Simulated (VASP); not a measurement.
# PtSe2 (P-3m1) in VASP: a series of runs

The runs below take PtSe2 through single point, with revPBE.

Program: VASP 6.6.1. These are calculated values, not measurements. Logs are shortened: lines on timing, memory, paths and dates and some standing lists are left out, and cuts for length are marked.

## Step 1: The cell of the first run

The structure is trigonal, space group P-3m1 (No. 164). The conventional cell has a = 3.768 Å, b = 3.768 Å, c = 7.184 Å, α = 90.00°, β = 90.00°, γ = 120.00°. Within 3.4 Å of Pt (site symmetry -3m) lie 6 Se at 2.54 Å. Within 3.5 Å of Se (site symmetry 3m) lie 3 Pt at 2.54 Å and 3 Se at 3.40 Å.

## Step 2: Single point, revPBE (29.44 Å³/atom)

INCAR

```
ALGO = Normal
EDIFF = 1E-6
ENCUT = 500
GGA = RE
GGA_COMPAT = False
ISIF = 2
ISMEAR = 0
LASPH = True
LCHARG = False
LREAL = False
LWAVE = False
NBANDS = 18
NELM = 120
PREC = Accurate
SIGMA = 0.05
```

KPOINTS

```
k-points
0
Gamma
  8 8 6
```

POSCAR

```
PtSe2
1.0
    3.7677499223      0.0000000001      0.0000000000
   -1.8838749613      3.2629671478      0.0000000000
    0.0000000000      0.0000000000      7.1841589754
Pt Se
1 2
Direct
    0.0000000000      0.0000000000      0.0000000000
    0.3333333333      0.6666666667      0.1822003835
    0.6666666667      0.3333333333      0.8177996165
```

Potentials or basis: VASP PAW PBE potentials, release 64 (Pt, Se).

Launch:

```sh
> cat potpaw_PBE.64/Pt/POTCAR potpaw_PBE.64/Se/POTCAR > POTCAR
> mpirun -np 1 vasp_std > vasp.out
```

OUTCAR:

```text
EDIFF = 1E-6
   ENCUT = 500
   GGA = RE
   ISIF = 2
   ISMEAR = 0
   LASPH = True
   LREAL = False
   NELM = 120
   PREC = Accurate

 ion  position               nearest neighbor table
   1  0.000  0.000  0.000-   2 2.54   3 2.54   3 2.54   2 2.54   3 2.54   2 2.54
   2  0.333  0.667  0.182-   1 2.54   1 2.54   1 2.54
   3  0.667  0.333  0.818-   1 2.54   1 2.54   1 2.54

  LATTYP: Found a hexagonal cell.
 ALAT       =     3.7677499223
 C/A-ratio  =     1.9067504807

  Lattice vectors:

 A1 = (   3.7677499223,   0.0000000001,   0.0000000000)
 A2 = (  -1.8838749613,   3.2629671478,   0.0000000000)
 A3 = (   0.0000000000,   0.0000000000,   7.1841589754)

Analysis of symmetry for initial positions (statically):
=====================================================================
 Subroutine PRICEL returns:
 Original cell was already a primitive cell.

 Routine SETGRP: Setting up the symmetry group for a
 hexagonal supercell.

 Subroutine GETGRP returns: Found 12 space group operations
 (whereof 12 operations were pure point group operations)
 out of a pool of 24 trial point group operations.

The static configuration has the point symmetry D_3d.

Analysis of symmetry for dynamics (positions and initial velocities):
=====================================================================
 Subroutine PRICEL returns:
 Original cell was already a primitive cell.

 Routine SETGRP: Setting up the symmetry group for a
 hexagonal supercell.

 Subroutine GETGRP returns: Found 12 space group operations
 (whereof 12 operations were pure point group operations)
 out of a pool of 24 trial point group operations.

The dynamic configuration has the point symmetry D_3d.

 Subroutine INISYM returns: Found 12 space group operations
 (whereof 12 operations are pure point group operations),
 and found     1 'primitive' translations

----------------------------------------------------------------------------------------

                                     Primitive cell

  volume of cell :      88.3224

  direct lattice vectors                    reciprocal lattice vectors
     3.767749922  0.000000000  0.000000000     0.265410396  0.153234764  0.000000000
    -1.883874961  3.262967148  0.000000000    -0.000000000  0.306469527  0.000000000
     0.000000000  0.000000000  7.184158975     0.000000000  0.000000000  0.139195138

  length of vectors
     3.767749922  3.767749922  7.184158975     0.306469527  0.306469527  0.139195138

  position of ions in fractional coordinates (direct lattice)
     0.000000000  0.000000000  0.000000000
     0.333333333  0.666666667  0.182200384
     0.666666667  0.333333333  0.817799616

  ion indices of the primitive-cell ions
   primitive index   ion index
                 1           1
                 2           2
                 3           3

----------------------------------------------------------------------------------------

 KPOINTS: k-points

Automatic generation of k-mesh.
 Grid dimensions read from file:
 generate k-points for:    8    8    6

 Generating k-lattice:

  Cartesian coordinates                     Fractional coordinates (reciprocal lattice)
     0.033176300  0.019154345  0.000000000     0.125000000 -0.000000000  0.000000000
    -0.000000000  0.038308691  0.000000000     0.000000000  0.125000000  0.000000000
     0.000000000  0.000000000  0.023199190     0.000000000  0.000000000  0.166666667

  Length of vectors
     0.038308691  0.038308691  0.023199190

  Shift w.r.t. Gamma in fractional coordinates (k-lattice)
     0.000000000  0.000000000  0.000000000

 Subroutine IBZKPT returns following result:
 ===========================================

 Found     50 irreducible k-points:

 Following reciprocal coordinates:
            Coordinates               Weight
  0.000000  0.000000  0.000000      1.000000
  0.125000  0.000000  0.000000      6.000000
  0.250000  0.000000  0.000000      6.000000
  0.375000 -0.000000  0.000000      6.000000
  0.500000  0.000000  0.000000      3.000000
  0.125000  0.125000  0.000000      6.000000
[... 16 lines left out ...]
 -0.125000  0.500000  0.166667     12.000000
  0.250000  0.250000  0.166667     12.000000
 [... further k-points ...]
   k-points           NKPTS =     50   k-points in BZ     NKDIM =     50   number of bands    NBANDS=     18
   number of dos      NEDOS =    301   number of ions     NIONS =      3
   total plane-waves  NPLWV =  42336
   dimension x,y,z NGX =    28 NGY =   28 NGZ =   54
   dimension x,y,z NGXF=    56 NGYF=   56 NGZF=  108
   ions per type =               1   2
   NGX,Y,Z   is equivalent  to a cutoff of  12.35, 12.35, 12.50 a.u.
   NGXF,Y,Z  is equivalent  to a cutoff of  24.71, 24.71, 24.99 a.u.
 SYSTEM =  unknown system
   PREC   = accura    normal or accurate (medium, high low for compatibility)
   ISTART =      0    job   : 0-new  1-cont  2-samecut
   ICHARG =      2    charge: 1-file 2-atom 10-const
   ISPIN  =      1    spin polarized calculation?
   LNONCOLLINEAR =      F non collinear calculations
   LSORBIT =      F    spin-orbit coupling
   LASPH  =      T    aspherical Exc in radial PAW
   ENCUT  =  500.0 eV  36.75 Ry    6.06 a.u.   6.87  6.87 13.10*2*pi/ulx,y,z
   NELM   =    120;   NELMIN=  2; NELMDL= -5     # of ELM steps
   EDIFF  = 0.1E-05   stopping-criterion for ELM
   LREAL  =      F    real-space projection
   EDIFFG = 0.1E-04   stopping-criterion for IOM
   NSW    =      0    number of steps for IOM
   IBRION =     -1    ionic relax: 0-MD 1-quasi-New 2-CG
   NFREE  =      0    steps in history (QN), initial steepest desc. (CG)
   ISIF   =      2    stress and relaxation
   ISYM   =      2    0-nonsym 1-usesym 2-fastsym
   POTIM  = 0.5000    time-step for ionic-motion
   TEBEG  =    0.0;   TEEND  =   0.0 temperature during run
   PSTRESS=    0.0 pullay stress
   NELECT =      22.0000    total number of electrons
   NUPDOWN=      -1.0000    fix difference up-down
   EMIN   =  10.00;   EMAX   =-10.00  energy-range for DOS
   EFERMI =   0.00;   METHOD = LEGACY
   ISMEAR =     0;   SIGMA  =   0.05  broadening in eV -4-tet -1-fermi 0-gaus
   EFERMI_NEDOS =   21; number of points for ismear=-14 and -15
   IALGO  =     38    algorithm
   IMIX   =      4    mixing-type and parameters
     AMIX     =   0.40;   BMIX     =  1.00
     AMIX_MAG =   1.60;   BMIX_MAG =  1.00
  volume/ion in A,a.u.               =      29.44       198.68
  Fermi-wavevector in a.u.,A,eV,Ry     =   1.030051  1.946515 14.435857  1.061006
  Thomas-Fermi vector in A             =   2.164130
   LORBIT       =      0    0 simple, 1 ext, 2 COOP (PROOUT), +10 PAW based schemes
   GGA     = RE    functional components
   LHFCALC =     F    Hartree Fock is set to
   AEXX    =    0.0000 exact exchange contribution
   IVDW    =     0    specifies the selected vdW correction
   LEPSILON=     F    determine dielectric tensor
   LRPA    =     F    only Hartree local field effects (RPA)
 non-spin polarized calculation
 Gauss-broadening in eV      SIGMA  =   0.05
  energy-cutoff  :      500.00
  volume of cell :       88.32
 maximum number of plane-waves:      2260
 NGX is ok and might be reduce to    28

 number of electron      22.0000000 magnetization

 Free energy of the ion-electron system (eV)
  ---------------------------------------------------
  ext. energy  EPLUGINS =         0.00000000
  ---------------------------------------------------
  free energy    TOTEN  =       -13.26822561 eV

  energy without entropy =      -13.26822561  energy(sigma->0) =      -13.26822561

 E-fermi :   2.3914     XC(G=0):  -8.1317

 val. band max:        2.1215910548   @ k =   0.1250   0.1250   0.0000
 cond. band min:       3.2390164083   @ k =   0.0000   0.2500   0.3333
 fundamental gap:      1.1174253535
 Fermi energy:         2.3914320085

 k-point     1 :       0.0000    0.0000    0.0000
  band No.  band energies     occupation
      1     -11.8261      2.00000
      2     -10.0786      2.00000
      3      -2.9580      2.00000
      4      -2.9486      2.00000
      5      -2.9486      2.00000
      6      -0.7400      2.00000
[... 10 lines left out ...]
     17      10.3343      0.00000
     18      10.3788      0.00000

 k-point     2 :       0.1250    0.0000    0.0000
  band No.  band energies     occupation
      1     -11.6699      2.00000
      2     -10.0935      2.00000
      3      -2.9542      2.00000
      4      -2.8527      2.00000
      5      -2.7992      2.00000
      6      -0.9834      2.00000
[... 10 lines left out ...]
     17      10.9205      0.00000
     18      11.0524      0.00000

 k-point     3 :       0.2500    0.0000    0.0000
  band No.  band energies     occupation
      1     -11.2494      2.00000
      2     -10.1358      2.00000
      3      -2.9315      2.00000
      4      -2.6404      2.00000
      5      -2.4584      2.00000
      6      -1.7422      2.00000
[... 10 lines left out ...]
     17      11.1914      0.00000
     18      11.8646      0.00000

 k-point     4 :       0.3750   -0.0000    0.0000
  band No.  band energies     occupation
      1     -10.7311      2.00000
      2     -10.2004      2.00000
      3      -3.4502      2.00000
      4      -2.5065      2.00000
      5      -2.2717      2.00000
      6      -1.5775      2.00000
[... 10 lines left out ...]
     17      11.1425      0.00000
     18      11.6788      0.00000

 k-point     5 :       0.5000    0.0000    0.0000
  band No.  band energies     occupation
      1     -10.4283      2.00000
      2     -10.2815      2.00000
      3      -3.8813      2.00000
      4      -2.4876      2.00000
      5      -1.7850      2.00000
      6      -1.5806      2.00000
[... 10 lines left out ...]
     17      10.9752      0.00000
     18      11.4669      0.00000

 k-point     6 :       0.1250    0.1250    0.0000
  band No.  band energies     occupation
      1     -11.3806      2.00000
      2     -10.1218      2.00000
      3      -2.8999      2.00000
      4      -2.7176      2.00000
      5      -2.5527      2.00000
      6      -1.3197      2.00000
[... 10 lines left out ...]
     17      11.2729      0.00000
     18      11.4765      0.00000

 k-point     7 :       0.2500    0.1250    0.0000
  band No.  band energies     occupation
      1     -10.9044      2.00000
      2     -10.1715      2.00000
      3      -2.9799      2.00000
      4      -2.6718      2.00000
      5      -2.3175      2.00000
      6      -1.6912      2.00000
[... 10 lines left out ...]
     17      10.8392      0.00000
     18      11.3961      0.00000

 k-point     8 :       0.3750    0.1250    0.0000
  band No.  band energies     occupation
      1     -10.4719      2.00000
      2     -10.2419      2.00000
      3      -3.6246      2.00000
      4      -2.5833      2.00000
      5      -1.9407      2.00000
      6      -1.4456      2.00000
[... 10 lines left out ...]
     17      11.0065      0.00000
     18      11.3646      0.00000
[... 229 lines left out ...]
     17      10.9239      0.00000
     18      11.7120      0.00000

 k-point    20 :       0.2500    0.1250    0.1667
  band No.  band energies     occupation
      1     -10.9018      2.00000
      2     -10.1751      2.00000
      3      -2.9774      2.00000
      4      -2.6740      2.00000
      5      -2.3252      2.00000
      6      -1.6705      2.00000
[... 10 lines left out ...]
     17      10.8290      0.00000
     18      11.6692      0.00000

 k-point    21 :      -0.1250    0.3750    0.1667
  band No.  band energies     occupation
      1     -10.9030      2.00000
      2     -10.1732      2.00000
      3      -2.9912      2.00000
      4      -2.6809      2.00000
      5      -2.3095      2.00000
      6      -1.6828      2.00000
[... 10 lines left out ...]
     17      11.0633      0.00000
     18      11.3210      0.00000

 k-point    22 :       0.3750    0.1250    0.1667
  band No.  band energies     occupation
      1     -10.4694      2.00000
      2     -10.2445      2.00000
      3      -3.6251      2.00000
      4      -2.5826      2.00000
      5      -1.9373      2.00000
      6      -1.4564      2.00000
[... 10 lines left out ...]
     17      10.8700      0.00000
     18      11.1404      0.00000

 k-point    23 :      -0.1250    0.5000    0.1667
  band No.  band energies     occupation
      1     -10.4732      2.00000
      2     -10.2401      2.00000
      3      -3.6288      2.00000
      4      -2.5870      2.00000
      5      -1.9543      2.00000
      6      -1.4311      2.00000
[... 10 lines left out ...]
     17      10.9909      0.00000
     18      11.3895      0.00000

 k-point    24 :       0.2500    0.2500    0.1667
  band No.  band energies     occupation
      1     -10.5026      2.00000
      2     -10.2151      2.00000
      3      -3.2130      2.00000
      4      -2.6279      2.00000
      5      -2.2827      2.00000
      6      -1.5621      2.00000
[... 10 lines left out ...]
     17      11.0713      0.00000
     18      11.4396      0.00000

 [... further k-points ...]

------------------------ aborting loop because EDIFF is reached ----------------------------------------

  FORCE on cell =-STRESS in cart. coord.  units (eV):
  Direction    XX          YY          ZZ          XY          YZ          ZX
  --------------------------------------------------------------------------------------
  -------------------------------------------------------------------------------------
  Total        0.0719829      0.0719829      0.1071811     -0.0000000     -0.0000000      0.0000000
  in kB        1.3057769      1.3057769      1.9442773     -0.0000000     -0.0000000      0.0000000
  external PRESSURE =       1.5186104 kB  Pullay stress =       0.0000000 kB

 VOLUME and BASIS-vectors are now :
 -----------------------------------------------------------------------------
  energy-cutoff  :      500.00
  volume of cell :       88.32
      direct lattice vectors                 reciprocal lattice vectors
     3.767749922  0.000000000  0.000000000     0.265410396  0.153234764  0.000000000
    -1.883874961  3.262967148  0.000000000    -0.000000000  0.306469527  0.000000000
     0.000000000  0.000000000  7.184158975     0.000000000  0.000000000  0.139195138

 POSITION                                       TOTAL-FORCE (eV/Angst)
 -----------------------------------------------------------------------------------
      0.00000      0.00000      0.00000        -0.000000      0.000000      0.000000
     -0.00000      2.17531      1.30896        -0.000000      0.000000     -0.007892
      1.88387      1.08766      5.87520         0.000000      0.000000      0.007892
 -----------------------------------------------------------------------------------
    total drift:                               -0.000000     -0.000000     -0.000000

  FREE ENERGIE OF THE ION-ELECTRON SYSTEM (eV)
  ---------------------------------------------------
  free  energy   TOTEN  =       -13.2682256144 eV

  energy  without entropy=      -13.2682256144  energy(sigma->0) =      -13.26822561
```

Wall time 75 s (1 thread of Intel Xeon 8481C, shared host); peak memory 0.24 GiB.

What came out:

```
Free energy            : -13.2682 eV
Pressure               : 0.2 GPa
Largest force          : 0.008 eV/Å
Band gap on the k mesh : 1.12 eV (least direct gap 1.33 eV)
```

Forces in eV/Å, atoms in the order of the input:
```
Pt   0.000  0.000  0.000
Se   0.000  0.000 -0.008
Se   0.000  0.000  0.008
```

Levels at points of the mesh, in eV from the valence-band top:
```
           k point  band 7  band 8  band 9  band 10  band 11  band 12  band 13  band 14  band 15  band 16
(0.00, 0.00, 0.00)   -2.86   -1.38   -0.36    -0.15    -0.15     2.75     2.75     4.31     5.43     8.21
(0.50, 0.00, 0.00)   -2.37   -2.34   -2.02    -1.92    -1.53     2.15     2.55     4.73     6.23     8.16
(0.00, 0.00, 0.50)   -2.86   -1.24   -0.90    -0.16    -0.16     2.76     2.76     5.40     5.65     6.68
(0.50, 0.00, 0.50)   -2.37   -2.35   -2.04    -1.91    -1.35     2.23     2.51     4.57     6.06     7.53
```

Caveat: the PAW data sets were made with another functional, which shifts forces and pressure a little; spin-orbit coupling is left out, which moves the levels of the heavy elements; this functional lacks dispersion, which binds layers or chains, so the pressure and a relaxed spacing across them are unreliable.

## Step 3: Single point, revPBE (20.84 Å³/atom)

This run uses another cell than the first one, of 20.84 Å³/atom.

INCAR

```
PREC = Accurate
ENCUT = 500
EDIFF = 1E-6
ISMEAR = 0
SIGMA = 0.05
LREAL = False
LASPH = True
NELM = 120
ALGO = Normal
ISIF = 2
LWAVE = False
LCHARG = False
GGA = RE
NBANDS = 18
GGA_COMPAT = False
```

KPOINTS

```
regular mesh
0
Gamma
  8 8 6
```

POSCAR

```
PtSe2
1.0
    3.7856803057      0.0000000001      0.0000000000
   -1.8928401529      3.2784953153      0.0000000000
    0.0000000000      0.0000000000      5.0379900154
Pt Se
1 2
Direct
    0.0000000000      0.0000000000      0.0000000000
    0.3333333333      0.6666666667      0.2556523478
    0.6666666667      0.3333333333      0.7443476522
```

Potentials or basis: VASP PAW PBE potentials, release 64 (Pt, Se).

Launch:

```sh
> cat potpaw_PBE.64/Pt/POTCAR potpaw_PBE.64/Se/POTCAR > POTCAR
> mpirun -np 1 vasp_std > vasp.out
```

Run time: 37 s. Hardware: 1 thread of Intel Xeon 8481C, shared host; peak memory 0.21 GiB.

Results (log left out):

```yaml
Free_energy: -13.0710 eV
Pressure: 2.9 GPa
Band_gap_on_the_k_mesh: zero (bands 11 and 12 overlap by 0.45 eV)
```

Levels at points of the mesh, in eV from the Fermi level:
| k point | band 9 | band 10 | band 11 | band 12 | band 13 | band 14 |
| --- | --- | --- | --- | --- | --- | --- |
| (0.00, 0.00, 0.00) | -1.09 | -1.09 | 0.44 | 1.19 | 1.19 | 3.58 |
| (0.50, 0.00, 0.00) | -3.36 | -3.30 | -2.94 | 0.51 | 2.18 | 4.70 |
| (0.00, 0.00, 0.50) | -1.80 | -1.59 | -1.59 | 2.10 | 2.10 | 4.84 |
| (0.50, 0.00, 0.50) | -3.12 | -2.72 | -1.31 | 0.76 | 1.32 | 4.48 |

Caveat: the PAW data sets were made with another functional, which shifts forces and pressure a little; spin-orbit coupling is left out, which moves the levels of the heavy elements.

The gap in the log of VASP goes by the Fermi energy; the results here count the filled bands.